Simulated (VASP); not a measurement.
# GaSn3Te3N (P6/mmm) in VASP: single point with PBE

Aim: the single point of GaSn3Te3N with PBE.

All numbers are computed with VASP 6.6.1; they aren't measurements. Logs are shortened: lines on timing, memory, paths and dates and some standing lists are left out, and cuts for length are marked.

## 1. The cell of the first run

The structure is hexagonal, space group P6/mmm (No. 191). Conventional cell: a = 6.181 Å, b = 6.181 Å, c = 6.305 Å, α = 90.00°, β = 90.00°, γ = 120.00°. Within 4.1 Å of Ga (site symmetry 6/mmm) lie 6 Te at 3.09 Å and 2 N at 3.15 Å. Sn (site symmetry mmm) has 4 Sn at 3.09 Å and 2 N at 3.09 Å and 2 Te at 3.15 Å within 4.1 Å. Within 4.1 Å of Te (site symmetry mmm) lie 4 Te at 3.09 Å and 2 Ga at 3.09 Å and 2 Sn at 3.15 Å. Within 4.1 Å of N (site symmetry 6/mmm) lie 6 Sn at 3.09 Å and 2 Ga at 3.15 Å.

The cell was generated, and may not be a known phase.

## 2. Single point, PBE

INCAR reads:

```
PREC     = Accurate       # precision mode
ENCUT    = 600            # plane-wave cutoff, eV
EDIFF    = 1E-6           # SCF threshold, eV
ISMEAR   = 0              # smearing method
SIGMA    = 0.15           # smearing width, eV
LREAL    = F              # projectors in reciprocal space
LASPH    = T              # aspherical terms in the spheres
NELM     = 120            # most SCF steps
ALGO     = Normal         # electronic algorithm
ISIF     = 2              # what is computed and relaxed
LWAVE    = F              # write WAVECAR
LCHARG   = T              # write CHGCAR
GGA      = PE             # functional
LELF     = T              # ELF
LVHAR    = T            
NBANDS   = 49             # bands
GGA_COMPAT= F
```

KPOINTS reads:

```
Automatic mesh
0
Gamma
  2 2 2
```

POSCAR reads:

```
GaSn3Te3N
1.0
    6.1811438556      0.0000000027      0.0000000000
   -3.0905719302      5.3530276020      0.0000000000
    0.0000000000      0.0000000000      6.3054367973
Ga Sn Te N
1 3 3 1
Direct
    0.0000000000      0.0000000000      0.5000000000
    0.5000000000      0.0000000000      0.0000000000
    0.0000000000      0.5000000000      0.0000000000
    0.5000000000      0.5000000000      0.0000000000
    0.5000000000      0.0000000000      0.5000000000
    0.0000000000      0.5000000000      0.5000000000
    0.5000000000      0.5000000000      0.5000000000
    0.0000000000      0.0000000000      0.0000000000
```

Potentials or basis: VASP PAW PBE potentials, release 64 (Ga_d, Sn_d, Te, N).

Started as:

```console
$ cat potpaw_PBE.64/Ga_d/POTCAR potpaw_PBE.64/Sn_d/POTCAR potpaw_PBE.64/Te/POTCAR potpaw_PBE.64/N/POTCAR > POTCAR
$ mpirun -np 1 vasp_std > vasp.out
```

OUTCAR:

```text
PREC = Accurate
   ENCUT = 600
   EDIFF = 1E-6
   ISMEAR = 0
   LREAL = F
   LASPH = T
   NELM = 120
   ISIF = 2
   GGA = PE

 ion  position               nearest neighbor table
   1  0.000  0.000  0.500-   7 3.09   7 3.09   6 3.09   6 3.09   5 3.09   5 3.09
   2  0.500  0.000  0.000-   3 3.09   3 3.09   4 3.09   4 3.09   5 3.15   5 3.15
   3  0.000  0.500  0.000-   2 3.09   2 3.09   4 3.09   4 3.09   6 3.15   6 3.15
   4  0.500  0.500  0.000-   2 3.09   2 3.09   3 3.09   3 3.09   7 3.15   7 3.15
   5  0.500  0.000  0.500-   6 3.09   6 3.09   7 3.09   7 3.09   1 3.09   1 3.09   2 3.15   2 3.15

   6  0.000  0.500  0.500-   5 3.09   5 3.09   1 3.09   1 3.09   7 3.09   7 3.09   3 3.15   3 3.15

   7  0.500  0.500  0.500-   1 3.09   1 3.09   5 3.09   5 3.09   6 3.09   6 3.09   4 3.15   4 3.15

   8  0.000  0.000  0.000-

  LATTYP: Found a hexagonal cell.
 ALAT       =     6.1811438556
 C/A-ratio  =     1.0201084046

  Lattice vectors:

 A1 = (   6.1811438556,   0.0000000027,   0.0000000000)
 A2 = (  -3.0905719302,   5.3530276020,   0.0000000000)
 A3 = (   0.0000000000,   0.0000000000,   6.3054367973)

Analysis of symmetry for initial positions (statically):
=====================================================================
 Subroutine PRICEL returns:
 Original cell was already a primitive cell.

 Routine SETGRP: Setting up the symmetry group for a
 hexagonal supercell.

 Subroutine GETGRP returns: Found 24 space group operations
 (whereof 24 operations were pure point group operations)
 out of a pool of 24 trial point group operations.

The static configuration has the point symmetry D_6h.

Analysis of symmetry for dynamics (positions and initial velocities):
=====================================================================
 Subroutine PRICEL returns:
 Original cell was already a primitive cell.

 Routine SETGRP: Setting up the symmetry group for a
 hexagonal supercell.

 Subroutine GETGRP returns: Found 24 space group operations
 (whereof 24 operations were pure point group operations)
 out of a pool of 24 trial point group operations.

The dynamic configuration has the point symmetry D_6h.

 Subroutine INISYM returns: Found 24 space group operations
 (whereof 24 operations are pure point group operations),
 and found     1 'primitive' translations

----------------------------------------------------------------------------------------

                                     Primitive cell

  volume of cell :     208.6332

  direct lattice vectors                    reciprocal lattice vectors
     6.181143856  0.000000003  0.000000000     0.161782353  0.093405085  0.000000000
    -3.090571930  5.353027602  0.000000000    -0.000000000  0.186810171  0.000000000
     0.000000000  0.000000000  6.305436797     0.000000000  0.000000000  0.158593295

  length of vectors
     6.181143856  6.181143856  6.305436797     0.186810171  0.186810171  0.158593295

  position of ions in fractional coordinates (direct lattice)
     0.000000000  0.000000000  0.500000000
     0.500000000  0.000000000  0.000000000
     0.000000000  0.500000000  0.000000000
     0.500000000  0.500000000  0.000000000
     0.500000000  0.000000000  0.500000000
     0.000000000  0.500000000  0.500000000
     0.500000000  0.500000000  0.500000000
     0.000000000  0.000000000  0.000000000

  ion indices of the primitive-cell ions
   primitive index   ion index
                 1           1
                 2           2
                 3           3
                 4           4
                 5           5
                 6           6
                 7           7
                 8           8

----------------------------------------------------------------------------------------

 KPOINTS: Automatic mesh

Automatic generation of k-mesh.
 Grid dimensions read from file:
 generate k-points for:    2    2    2

 Generating k-lattice:

  Cartesian coordinates                     Fractional coordinates (reciprocal lattice)
     0.080891177  0.046702543  0.000000000     0.500000000  0.000000000  0.000000000
    -0.000000000  0.093405085  0.000000000     0.000000000  0.500000000  0.000000000
     0.000000000  0.000000000  0.079296648     0.000000000  0.000000000  0.500000000

  Length of vectors
     0.093405085  0.093405085  0.079296648

  Shift w.r.t. Gamma in fractional coordinates (k-lattice)
     0.000000000  0.000000000  0.000000000

 Subroutine IBZKPT returns following result:
 ===========================================

 Found      4 irreducible k-points:

 Following reciprocal coordinates:
            Coordinates               Weight
  0.000000  0.000000  0.000000      1.000000
  0.500000  0.000000  0.000000      3.000000
  0.000000  0.000000  0.500000      1.000000
  0.500000  0.000000  0.500000      3.000000
   k-points           NKPTS =      4   k-points in BZ     NKDIM =      4   number of bands    NBANDS=     49
   number of dos      NEDOS =    301   number of ions     NIONS =      8
   total plane-waves  NPLWV = 125000
   dimension x,y,z NGX =    50 NGY =   50 NGZ =   50
   dimension x,y,z NGXF=   100 NGYF=  100 NGZF=  100
   ions per type =               1   3   3   1
   NGX,Y,Z   is equivalent  to a cutoff of  13.45, 13.45, 13.18 a.u.
   NGXF,Y,Z  is equivalent  to a cutoff of  26.90, 26.90, 26.37 a.u.
 SYSTEM =  unknown system
   PREC   = accura    normal or accurate (medium, high low for compatibility)
   ISTART =      0    job   : 0-new  1-cont  2-samecut
   ICHARG =      2    charge: 1-file 2-atom 10-const
   ISPIN  =      1    spin polarized calculation?
   LNONCOLLINEAR =      F non collinear calculations
   LSORBIT =      F    spin-orbit coupling
   LASPH  =      T    aspherical Exc in radial PAW
   ENCUT  =  600.0 eV  44.10 Ry    6.64 a.u.  12.35 12.35 12.59*2*pi/ulx,y,z
   NELM   =    120;   NELMIN=  2; NELMDL= -5     # of ELM steps
   EDIFF  = 0.1E-05   stopping-criterion for ELM
   LREAL  =      F    real-space projection
   EDIFFG = 0.1E-04   stopping-criterion for IOM
   NSW    =      0    number of steps for IOM
   IBRION =     -1    ionic relax: 0-MD 1-quasi-New 2-CG
   NFREE  =      0    steps in history (QN), initial steepest desc. (CG)
   ISIF   =      2    stress and relaxation
   ISYM   =      2    0-nonsym 1-usesym 2-fastsym
   POTIM  = 0.5000    time-step for ionic-motion
   TEBEG  =    0.0;   TEEND  =   0.0 temperature during run
   PSTRESS=    0.0 pullay stress
   NELECT =      78.0000    total number of electrons
   NUPDOWN=      -1.0000    fix difference up-down
   EMIN   =  10.00;   EMAX   =-10.00  energy-range for DOS
   EFERMI =   0.00;   METHOD = LEGACY
   ISMEAR =     0;   SIGMA  =   0.15  broadening in eV -4-tet -1-fermi 0-gaus
   EFERMI_NEDOS =   21; number of points for ismear=-14 and -15
   IALGO  =     38    algorithm
   IMIX   =      4    mixing-type and parameters
     AMIX     =   0.40;   BMIX     =  1.00
     AMIX_MAG =   1.60;   BMIX_MAG =  1.00
  volume/ion in A,a.u.               =      26.08       175.99
  Fermi-wavevector in a.u.,A,eV,Ry     =   1.179357  2.228661 18.924103  1.390882
  Thomas-Fermi vector in A             =   2.315669
   LORBIT       =      0    0 simple, 1 ext, 2 COOP (PROOUT), +10 PAW based schemes
   GGA     = PE    functional components
   LHFCALC =     F    Hartree Fock is set to
   AEXX    =    0.0000 exact exchange contribution
   IVDW    =     0    specifies the selected vdW correction
   LEPSILON=     F    determine dielectric tensor
   LRPA    =     F    only Hartree local field effects (RPA)
 non-spin polarized calculation
 Gauss-broadening in eV      SIGMA  =   0.15
  energy-cutoff  :      600.00
  volume of cell :      208.63
 maximum number of plane-waves:      6962
 NGX is ok and might be reduce to    50

 number of electron      78.0000036 magnetization

 Free energy of the ion-electron system (eV)
  ---------------------------------------------------
  ext. energy  EPLUGINS =         0.00000000
  ---------------------------------------------------
  free energy    TOTEN  =       -27.97460014 eV

  energy without entropy =      -27.93475751  energy(sigma->0) =      -27.95467883

 E-fermi :   6.7612     XC(G=0):  -9.9097

 val. band max:        6.5040759988   @ k =   0.5000   0.0000   0.0000
 cond. band min:       6.8432578248   @ k =   0.5000   0.0000   0.5000
 fundamental gap:      0.3391818261
 Fermi energy:         6.7611981963

 k-point     1 :       0.0000    0.0000    0.0000
  band No.  band energies     occupation
      1     -15.2522      2.00000
      2     -15.2092      2.00000
      3     -15.2092      2.00000
      4     -15.1270      2.00000
      5     -15.0695      2.00000
      6     -15.0653      2.00000
[... 41 lines left out ...]
     48      10.9269      0.00000
     49      12.7416      0.00000

 k-point     2 :       0.5000    0.0000    0.0000
  band No.  band energies     occupation
      1     -15.2165      2.00000
      2     -15.1028      2.00000
      3     -15.0940      2.00000
      4     -15.0683      2.00000
      5     -15.0586      2.00000
      6     -15.0466      2.00000
[... 41 lines left out ...]
     48      10.3718      0.00000
     49      11.1921      0.00000

 k-point     3 :       0.0000    0.0000    0.5000
  band No.  band energies     occupation
      1     -15.2518      2.00000
      2     -15.2092      2.00000
      3     -15.2092      2.00000
      4     -15.1273      2.00000
      5     -15.0686      2.00000
      6     -15.0654      2.00000
[... 41 lines left out ...]
     48      11.4562      0.00000
     49      12.2157      0.00000

 k-point     4 :       0.5000    0.0000    0.5000
  band No.  band energies     occupation
      1     -15.2162      2.00000
      2     -15.1027      2.00000
      3     -15.0942      2.00000
      4     -15.0676      2.00000
      5     -15.0586      2.00000
      6     -15.0462      2.00000
[... 41 lines left out ...]
     48       9.4675      0.00000
     49       9.8663      0.00000

------------------------ aborting loop because EDIFF is reached ----------------------------------------

  FORCE on cell =-STRESS in cart. coord.  units (eV):
  Direction    XX          YY          ZZ          XY          YZ          ZX
  --------------------------------------------------------------------------------------
  -------------------------------------------------------------------------------------
  Total        0.0248750      0.0248750     -0.9635990     -0.0000000      0.0000000      0.0000000
  in kB        0.1910249      0.1910249     -7.3998587     -0.0000000      0.0000000      0.0000000
  external PRESSURE =      -2.3392696 kB  Pullay stress =       0.0000000 kB

 VOLUME and BASIS-vectors are now :
 -----------------------------------------------------------------------------
  energy-cutoff  :      600.00
  volume of cell :      208.63
      direct lattice vectors                 reciprocal lattice vectors
     6.181143856  0.000000003  0.000000000     0.161782353  0.093405085  0.000000000
    -3.090571930  5.353027602  0.000000000    -0.000000000  0.186810171  0.000000000
     0.000000000  0.000000000  6.305436797     0.000000000  0.000000000  0.158593295

 POSITION                                       TOTAL-FORCE (eV/Angst)
 -----------------------------------------------------------------------------------
      0.00000      0.00000      3.15272         0.000000      0.000000      0.000000
      3.09057      0.00000      0.00000         0.000000      0.000000      0.000000
     -1.54529      2.67651      0.00000         0.000000      0.000000      0.000000
      1.54529      2.67651      0.00000        -0.000000      0.000000      0.000000
      3.09057      0.00000      3.15272         0.000000      0.000000      0.000000
     -1.54529      2.67651      3.15272         0.000000      0.000000      0.000000
      1.54529      2.67651      3.15272        -0.000000      0.000000      0.000000
      0.00000      0.00000      0.00000         0.000000      0.000000      0.000000
 -----------------------------------------------------------------------------------
    total drift:                               -0.000000      0.000000     -0.000000

  FREE ENERGIE OF THE ION-ELECTRON SYSTEM (eV)
  ---------------------------------------------------
  free  energy   TOTEN  =       -27.9746001400 eV

  energy  without entropy=      -27.9347575134  energy(sigma->0) =      -27.95467883
```

Wall time 100 s (1 thread of Intel Xeon 8481C, shared host); peak memory 0.38 GiB.

What came out:

```yaml
Free_energy: -27.9746 eV
Pressure: -0.2 GPa
Band_gap_on_the_k_mesh: zero (bands 39 and 40 overlap by 1.75 eV)
```

Caveat: the k points lie up to 0.59 Å⁻¹ apart, too coarse for converged energies and pressures of a metal; spin-orbit coupling is left out, which moves the levels of the heavy elements.

The gap in the log of VASP goes by the Fermi energy; the results here count the filled bands.